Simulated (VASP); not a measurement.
A run of VASP 6.6.1:

The input INCAR:

```
SYSTEM = Sr3Zn
PREC = Accurate ; ENCUT = 520
EDIFF = 1E-7 ; ISMEAR = -1
SIGMA = 0.05 ; LREAL = .FALSE.
LASPH = .TRUE. ; NELM = 80
ALGO = Normal ; ISIF = 2
LWAVE = .FALSE. ; LCHARG = .FALSE.
GGA = PE ; NBANDS = 29
```

File KPOINTS:

```
regular mesh
0
G
  4 4 4
  0 0 0
```

File POSCAR:

```
Sr3Zn
1.0
    5.4799420000      0.0000000000      0.0000000000
    0.0000000000      5.4799420000      0.0000000000
    0.0000000000      0.0000000000      5.4799420000
Sr Zn
3 1
Direct
    0.5091241842      0.0000000000      0.5000000000
    0.5000000000      0.5000000000      0.0000000000
    0.0000000000      0.5000000000      0.5000000000
    0.0000000000      0.0000000000      0.0000000000
```

Potentials or basis: VASP PAW PBE potentials, release 64 (Sr_sv, Zn).

Run with:

```console
$ cat potpaw_PBE.64/Sr_sv/POTCAR potpaw_PBE.64/Zn/POTCAR > POTCAR
$ mpirun -np 1 vasp_std > vasp.out
```

Hardware: 1 thread of Intel(R) Xeon(R) Platinum 8259CL CPU @ 2.50GHz (Skylake/Cascade Lake) (shared host).

Q: Estimate the wall time of this run.

A: Wall time 2.9 min on 1 thread of Intel(R) Xeon(R) Platinum 8259CL CPU @ 2.50GHz (Skylake/Cascade Lake), on a shared host, peak memory 0.32 GiB. Counts: scf iterations 16, k points 27.
